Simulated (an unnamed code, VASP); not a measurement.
# Two plane-wave programs on BiTeBr

INCAR

```
SYSTEM = BiTeBr
PREC = Accurate
ENCUT = 400
EDIFF = 1E-6
ISMEAR = 0
SIGMA = 0.02
LREAL = .False.
LASPH = .True.
NELM = 120
ALGO = Normal
ISIF = 2
LWAVE = .False.
LCHARG = .False.
LDIPOL = .True.
IDIPOL = 3
DIPOL = 0.5 0.5 0.499
GGA = CA
NBANDS = 52
GGA_COMPAT = .False.
NELMDL = -8
```

File KPOINTS:

```
Automatic mesh
0
Gamma
  12 12 1
  0 0 0
```

Contents of POSCAR:

```
BiTeBr
1.0
    4.2660000000      0.0000000000      0.0000000000
   -2.1330000000      3.6944643725      0.0000000000
    0.0000000000      0.0000000000     32.5740000000
Te Bi Br
3 3 3
Direct
    0.3333333333      0.6666666667      0.2425757164
    0.3333333333      0.6666666667      0.4441933256
    0.3333333333      0.6666666667      0.6457021086
    0.0000000000      0.0000000000      0.2969434251
    0.0000000000      0.0000000000      0.4984443432
    0.0000000000      0.0000000000      0.7000811763
    0.6666666667      0.3333333333      0.3532937406
    0.6666666667      0.3333333333      0.5548176272
    0.6666666667      0.3333333333      0.7565806975
```

Input for the unnamed code:

```yaml
crystal:
  lattice:
    - [4.266, 0.0, 0.0]
    - [-2.133, 3.6944643725, 0.0]
    - [0.0, 0.0, 32.574]
  atoms:
    - { symbol: Te, position: [0.3333333333, 0.6666666667, 0.2425757164] }
    - { symbol: Bi, position: [0.0, 0.0, 0.2969434251] }
    - { symbol: Br, position: [0.6666666667, 0.3333333333, 0.3532937406] }
    - { symbol: Te, position: [0.3333333333, 0.6666666667, 0.4441933256] }
    - { symbol: Bi, position: [0.0, 0.0, 0.4984443432] }
    - { symbol: Br, position: [0.6666666667, 0.3333333333, 0.5548176272] }
    - { symbol: Te, position: [0.3333333333, 0.6666666667, 0.6457021086] }
    - { symbol: Bi, position: [0.0, 0.0, 0.7000811763] }
    - { symbol: Br, position: [0.6666666667, 0.3333333333, 0.7565806975] }
scf:
  occupations: { method: gaussian, width: 0.02 }
output: {}
kpoints:
  mp_grid: { grid: [12, 12, 1] }
efield:
  axis: 3
  dipole_correction: true
hamiltonian:
  xc: lda
```

Alike in both runs: task single point; functional LDA; k mesh 12 × 12 × 1; occupations gaussian, width 0.02 eV; no spin polarisation.

|  | VASP | unnamed code |
| --- | --- | --- |
| version | VASP 6.6.1 | unnamed code |
| potentials or method | VASP PAW LDA potentials, release 64 (Te, Bi_d, Br) | scalar-relativistic, plane waves, PAW |
| plane-wave cutoff (eV) | 400 | 420 |
| valence electrons in the cell | 84 | 114 |

The unnamed code gave:

- gap on the k mesh at the Fermi level (eV): 0.25
- least direct gap on the mesh (eV): 0.45

Problem. Which values does VASP return?

Solution. gap on the k mesh at the Fermi level (eV): 0.26; least direct gap on the mesh (eV): 0.47.

LDA's correlation is that of Perdew and Zunger in VASP and of Perdew and Wang (1992) in the unnamed code. VASP's potentials hold 84 valence electrons a cell and the unnamed code's 114, so a difference there can come from the potentials and not from the codes.

Neither program's run includes spin-orbit coupling.

How long it took:

- unnamed code: 12 s of wall time on 4 threads of an Intel Xeon 6975P-C (Granite Rapids), started by `dft run input.yaml --threads 4 --pin off --max-ram 11776MiB --backend cpu --events-out ev --progress --plain --runs-dir out`.

Each run was timed once on a host shared with other jobs, which can slow it. A time includes anything else that the run computed. The unnamed code was a development build. These times show the scale of the cost.
